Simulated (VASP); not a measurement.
## Ti3Sn: single point with PBEsol

Ti3Sn:

```xyz
4
Lattice="4.1569 0.0000 0.0000 0.0000 4.1569 0.0000 0.0000 0.0000 4.1569" Properties=species:S:1:pos:R:3 pbc="T T T"
Ti    2.0785    2.0785    0.0000
Ti    0.0000    2.0785    2.0785
Ti    2.0785    0.0000    2.0785
Sn    0.0000    0.0000    0.0000
```

```yaml
Program: VASP 6.6.1
Task: single point
Functional: PBEsol
Potentials_or_basis: VASP PAW PBE potentials, release 64 (Ti_sv, Sn_d)
Cutoff: 400 eV
k_mesh: 6 × 6 × 6
Occupations: fermi-dirac, width 0.1 eV
Spin: no spin polarisation
Dipole_correction: no
k_mesh_for_the_DOS: 9 × 9 × 9
Occupations_for_the_DOS: tetrahedron
Further_INCAR_settings: ALGO = Normal; EDIFF = 1e-06; NBANDS = 33
```

```yaml
Valence_electrons_inside_the_program's_atomic_spheres: Ti 10.24; Sn 12.57
```

Levels at points of the mesh, in eV from the Fermi level:
| k point | band 21 | band 22 | band 23 | band 24 | band 25 | band 26 | band 27 | band 28 | band 29 | band 30 |
| --- | --- | --- | --- | --- | --- | --- | --- | --- | --- | --- |
| (0.00, 0.00, 0.00) | -1.80 | -1.13 | -1.13 | -1.13 | -0.42 | -0.42 | -0.42 | 1.49 | 1.49 | 1.49 |

Wall time 54 s on 1 thread of Intel(R) Xeon(R) Platinum 8259CL CPU @ 2.50GHz (Skylake/Cascade Lake), on a shared host, peak memory 0.18 GiB.

Caveat: spin-orbit coupling is left out, which moves the levels of the heavy elements.
